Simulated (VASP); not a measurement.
# Zn16O17 (a cell with a defect) in VASP: a series of runs, part 2 of 2

VASP 6.6.1. The steps go on from the part before.

## 3. Single point, PBE

INCAR

```
PREC = Accurate ; ENCUT = 520
EDIFF = 1E-6 ; ISMEAR = -1
SIGMA = 0.01 ; LREAL = Auto
LASPH = T ; NELM = 120
ALGO = Normal ; ISIF = 2
LWAVE = F ; LCHARG = T
GGA = PE ; LELF = T
LVHAR = T ; NBANDS = 169
NELECT = 296.0 ; GGA_COMPAT = F
```

KPOINTS

```
regular mesh
0
Gamma
  1 1 1
```

POSCAR

```
Zn16O17
1.0
    6.5598299800      0.0000000000      0.0000000000
   -3.2799149900      5.6809794100      0.0000000000
    0.0000000000      0.0000000000     10.5880969600
Zn O
16 17
Direct
    0.3302513902      0.1798544792      0.2553818948
    0.1756140712      0.3476032265     -0.0098340702
    0.3032286478      0.1338140046      0.7555588984
    0.1754079981      0.3469888271      0.5070138663
    0.3447822209      0.6860384359      0.2349960862
    0.1529039738      0.8443605625     -0.0117450259
    0.3357034570      0.6678471132      0.7417069698
    0.1717527399      0.8337945639      0.4805033828
    0.8532228921      0.1799331740      0.2553320368
    0.6571479146      0.3108506343      0.0285866531
    0.8340001441      0.1337838142      0.7554945162
    0.6715865995      0.3393513290      0.4987705663
    0.8404431238      0.6772612763      0.2300824879
    0.6951724403      0.8445962727     -0.0117145275
    0.8301089387      0.6566555133      0.7279583868
    0.6656997489      0.8337836385      0.4803966219
    0.3351041923      0.1783492144      0.4435065749
    0.1762363169      0.3487873760      0.1780158457
    0.3597670480      0.1916033196      0.9439304909
    0.1681641687      0.3328390124      0.6914027017
    0.3316485297      0.6597212510      0.4205944170
    0.1911965475      0.8631219552      0.1884617954
    0.3448501289      0.6861032520      0.9290691104
    0.1796401421      0.8223629949      0.6611623903
    0.8470889373      0.1783993738      0.4434618096
    0.6625445613      0.3215452531      0.2218564380
    0.8355236852      0.1919038486      0.9439216328
    0.6650100907      0.3265550409      0.6895935139
    0.8371355039      0.6705530429      0.4230061710
    0.6755488527      0.8631408486      0.1885161812
    0.8237389573      0.6439593273      1.0405661144
    0.6461663573      0.8223119368      0.6610262165
   -0.0437926275     -0.0907234487     -0.1578861112
```

Potentials or basis: VASP PAW PBE potentials, release 64 (Zn, O).

On the command line:

```
> cat potpaw_PBE.64/Zn/POTCAR potpaw_PBE.64/O/POTCAR > POTCAR
> mpirun -np 1 vasp_gam > vasp.out
```

OUTCAR:

```text
PREC = Accurate
   ENCUT = 520
   EDIFF = 1E-6
   ISMEAR = -1
   LREAL = Auto
   LASPH = T
   NELM = 120
   ISIF = 2
   GGA = PE
   NELECT = 296.0

 ion  position               nearest neighbor table
   1  0.330  0.180  0.255-  26 1.93  22 1.94  17 1.99  18 2.01  10 3.04
   2  0.176  0.348  0.990-  18 1.99  27 2.00  19 2.00  23 2.03
   3  0.303  0.134  0.756-  20 2.03  19 2.03  24 2.04  28 2.17  33 2.20   6 2.96
   4  0.175  0.347  0.507-  20 1.95  17 1.98  25 1.98  21 2.00
   5  0.345  0.686  0.235-  22 1.94  30 1.94  21 1.97  18 2.01
   6  0.153  0.844  0.988-  31 1.96  19 2.04  23 2.09  22 2.13  33 2.19   3 2.96  14 3.00
   7  0.336  0.668  0.742-  24 1.96  32 1.96  20 1.98  23 1.99
   8  0.172  0.834  0.481-  24 1.92  29 2.00  17 2.00  21 2.00
   9  0.853  0.180  0.255-  26 1.93  30 1.94  25 1.99  18 2.01  10 3.04
  10  0.657  0.311  0.029-  31 1.90  27 1.92  19 1.92  26 2.05  13 2.98   9 3.04   1 3.04
  11  0.834  0.134  0.755-  20 2.03  27 2.03  32 2.04  28 2.17  33 2.20  14 2.96
  12  0.672  0.339  0.499-  25 2.00  17 2.00  28 2.02  29 2.05  15 3.02
  13  0.840  0.677  0.230-  31 2.02  26 2.02  30 2.04  22 2.04  29 2.04  10 2.98
  14  0.695  0.845  0.988-  31 1.96  27 2.04  23 2.09  30 2.13  33 2.19  11 2.96   6 3.00
  15  0.830  0.657  0.728-  33 1.88  28 1.92  24 2.11  32 2.11  12 3.02
[... 254 lines left out ...]
      5     -16.0631      2.00000
      6     -16.0399      2.00000
[... 152 lines left out ...]
    159       7.1124      0.00000
    160       7.1155      0.00000
 [bands above 160 left out]

------------------------ aborting loop because EDIFF is reached ----------------------------------------

  FORCE on cell =-STRESS in cart. coord.  units (eV):
  Direction    XX          YY          ZZ          XY          YZ          ZX
  --------------------------------------------------------------------------------------
  -------------------------------------------------------------------------------------
  Total       28.5469543     30.3475678     23.1218799     -0.0049223      1.9911939     -0.0017197
  in kB      115.9142032    123.2255496     93.8858224     -0.0199869      8.0851937     -0.0069827
  external PRESSURE =     111.0085251 kB  Pullay stress =       0.0000000 kB

 VOLUME and BASIS-vectors are now :
 -----------------------------------------------------------------------------
  energy-cutoff  :      520.00
  volume of cell :      394.58
      direct lattice vectors                 reciprocal lattice vectors
     6.559829980  0.000000000  0.000000000     0.152442975  0.088012993  0.000000000
    -3.279914990  5.680979410  0.000000000     0.000000000  0.176025986  0.000000000
     0.000000000  0.000000000 10.588096960     0.000000000  0.000000000  0.094445678

 POSITION                                       TOTAL-FORCE (eV/Angst)
 -----------------------------------------------------------------------------------
      1.57649      1.02175      2.70401        -0.032861      0.012079      0.008829
      0.01189      1.97473     10.48397        -0.001591      0.004056     -0.017254
      1.55023      0.76019      7.99993         0.023421      0.003161     -0.009123
      0.01255      1.97124      5.36831        -0.001815      0.012578     -0.000754
      0.01156      3.89737      2.48816         0.001898     -0.018975     -0.009145
     -1.76641      4.79679     10.46374         0.030271      0.000263     -0.011025
[... 25 lines left out ...]
      1.54163      4.67154      6.99901         0.018967      0.000222      0.022830
      3.29021      5.16558      8.91638         0.001100      0.067131      0.059935
 -----------------------------------------------------------------------------------
    total drift:                                0.004365      0.005457      0.007006

  FREE ENERGIE OF THE ION-ELECTRON SYSTEM (eV)
  ---------------------------------------------------
  free  energy   TOTEN  =      -136.7070182343 eV

  energy  without entropy=     -136.7070182343  energy(sigma->0) =     -136.70701823
```

Run time: 2.2 min. Hardware: 1 thread of Intel Xeon (Emerald Rapids), shared host; peak memory 0.45 GiB.

Results:

```yaml
Free_energy: -136.7070 eV
Largest_force: 0.090 eV/Å
```

Forces on the atoms (eV/Å):
```
Zn  -0.033  0.012  0.009
Zn  -0.002  0.004 -0.017
Zn   0.023  0.003 -0.009
Zn  -0.002  0.013 -0.001
Zn   0.002 -0.019 -0.009
Zn   0.030  0.000 -0.011
Zn   0.001 -0.004  0.020
Zn   0.000  0.001 -0.033
Zn   0.036  0.013  0.010
Zn  -0.001 -0.034  0.011
Zn  -0.023  0.003 -0.006
Zn   0.001  0.011 -0.001
Zn   0.000  0.009  0.042
Zn  -0.032 -0.002 -0.012
Zn  -0.003 -0.034 -0.043
Zn   0.000  0.001 -0.033
O    0.002  0.002  0.007
O    0.001 -0.003  0.005
O   -0.003  0.007 -0.009
O   -0.001  0.001  0.016
O    0.002 -0.012  0.001
O   -0.015 -0.011 -0.022
O    0.003  0.021  0.016
O   -0.017  0.003  0.019
O   -0.004  0.003  0.007
O   -0.001  0.015  0.005
O   -0.001  0.005 -0.008
O    0.003 -0.062  0.016
O    0.001 -0.010 -0.012
O    0.014 -0.010 -0.025
O    0.000  0.005 -0.014
O    0.019  0.000  0.023
O    0.001  0.067  0.060
```

Caveat: the k points lie up to 1.11 Å⁻¹ apart, too coarse for converged energies, forces and pressures; the cell carries a net charge on a neutralising background, which shifts energy and pressure; the cell is charged against a uniform background, so pressure and absolute levels hang on convention.

## 4. Single point, PBE0

POSCAR

```
Zn16O17
1.0
    6.5598299800      0.0000000000      0.0000000000
   -3.2799149900      5.6809794100      0.0000000000
    0.0000000000      0.0000000000     10.5880969600
Zn O
16 17
Direct
    0.3221338100      0.1629762800      0.2538351100
    0.1367938700      0.3394081800      0.0148427300
    0.3246291600      0.1630485100      0.7310891200
    0.1582008100      0.3349115300      0.4970877200
    0.3289241000      0.6717887200      0.2527975200
    0.1449718900      0.8107626000      0.0031706800
    0.3214780300      0.6621354300      0.7526557400
    0.1552694200      0.8280207900      0.5001933900
    0.8196413500      0.1565804600      0.2561376900
    0.6816773000      0.3374246500      0.0150931500
    0.8269032000      0.1685405400      0.7492703000
    0.6610352700      0.3350747000      0.4963992900
    0.8248225800      0.6715973100      0.2523845000
    0.6526757200      0.8239073800     -0.0026296600
    0.8235295300      0.6614538700      0.7526641100
    0.6569206400      0.8307177800      0.5072468300
    0.3235914300      0.1633224500      0.4395316700
    0.1557517700      0.3334727100      0.1980817800
    0.4184894000      0.1177520500      0.9160787700
    0.1585868300      0.3352700600      0.6814399100
    0.3282344200      0.6691637900      0.4378914600
    0.1576520300      0.8331141300      0.1880871900
    0.3163892200      0.6496343100      0.9400398800
    0.1528929800      0.8229312400      0.6853416500
    0.8227961700      0.1609923800      0.4405770300
    0.6593151800      0.3327556300      0.1982229700
    0.8171093600      0.1538479800      0.9359030500
    0.6632381300      0.3356568700      0.6804073300
    0.8237688800      0.6693198700      0.4373849600
    0.6568615800      0.8317101700      0.1846955600
    0.8122267400      0.6474547700      0.9399116800
    0.6567958900      0.8303514500      0.6937178200
    0.1757683700      0.1142016100     -0.0815432100
```

INCAR.step1

```
PREC = Accurate
ENCUT = 520
EDIFF = 1E-5
ISMEAR = -1
SIGMA = 0.01
LREAL = Auto
LASPH = True
NELM = 120
ALGO = Normal
ISIF = 2
LWAVE = True
NBANDS = 169
GGA = PE
GGA_COMPAT = False
```

INCAR.step2

```
PREC = Accurate
ENCUT = 520
EDIFF = 1E-6
ISMEAR = -1
SIGMA = 0.01
LREAL = Auto
LASPH = True
NELM = 120
ALGO = Normal
ISIF = 2
LWAVE = False
LCHARG = True
GGA = PE
LHFCALC = True
AEXX = 0.25
PRECFOCK = Fast
LELF = True
LVHAR = True
NBANDS = 169
ISTART = 1
GGA_COMPAT = False
```

KPOINTS

```
Automatic mesh
0
Gamma
  1 1 1
```

On the command line:

```
> cat potpaw_PBE.64/Zn/POTCAR potpaw_PBE.64/O/POTCAR > POTCAR
> cp INCAR.step1 INCAR
> mpirun -np 1 vasp_gam > vasp.out
> cp INCAR.step2 INCAR
> mpirun -np 1 vasp_gam > vasp.out
```

It took 10 min on 1 thread of AMD EPYC 7R13 (Zen 3), shared host; peak memory 0.5 GiB.

Results (log left out):

* Free energy: -194.2083 eV
* Pressure: 0.0 GPa
* Largest force: 0.941 eV/Å
* Band gap on the k mesh: 3.38 eV

Forces on the atoms (eV/Å):
```
Zn   0.006  0.018  0.016
Zn  -0.050 -0.004 -0.117
Zn   0.005 -0.015  0.012
Zn  -0.003 -0.009  0.003
Zn   0.003 -0.017 -0.010
Zn   0.003  0.041 -0.130
Zn   0.004  0.005 -0.035
Zn   0.002  0.007 -0.006
Zn  -0.003  0.018 -0.003
Zn   0.053  0.001 -0.124
Zn  -0.001 -0.019  0.023
Zn  -0.002 -0.013  0.000
Zn  -0.005 -0.020 -0.005
Zn   0.001  0.061 -0.089
Zn  -0.005  0.007 -0.037
Zn  -0.001  0.010 -0.020
O   -0.003 -0.004  0.006
O   -0.009 -0.005 -0.030
O   -0.935 -0.063  0.064
O    0.014  0.009  0.017
O   -0.007 -0.001 -0.005
O   -0.001 -0.010  0.028
O   -0.040 -0.039  0.103
O    0.003  0.013  0.008
O   -0.004 -0.001 -0.011
O    0.008 -0.008 -0.029
O    0.000  0.108  0.154
O   -0.029  0.002  0.023
O    0.011 -0.003 -0.001
O    0.002  0.000  0.094
O    0.044 -0.027  0.108
O    0.001 -0.016 -0.023
O    0.941 -0.028  0.016
```

Stress tensor (GPa, compression positive):
```
 0.16  0.02 -0.06
 0.02  2.11  0.13
-0.06  0.13 -2.32
```

Levels at points of the mesh, in eV from the valence-band top:
| k point | band 144 | band 145 | band 146 | band 147 | band 148 | band 149 | band 150 | band 151 |
| --- | --- | --- | --- | --- | --- | --- | --- | --- |
| (0.00, 0.00, 0.00) | -0.09 | -0.05 | -0.03 | 0.00 | 3.38 | 5.94 | 6.27 | 6.91 |

Caveat: the k points lie up to 1.11 Å⁻¹ apart; the PAW data sets were made with another functional, which shifts forces and pressure a little.
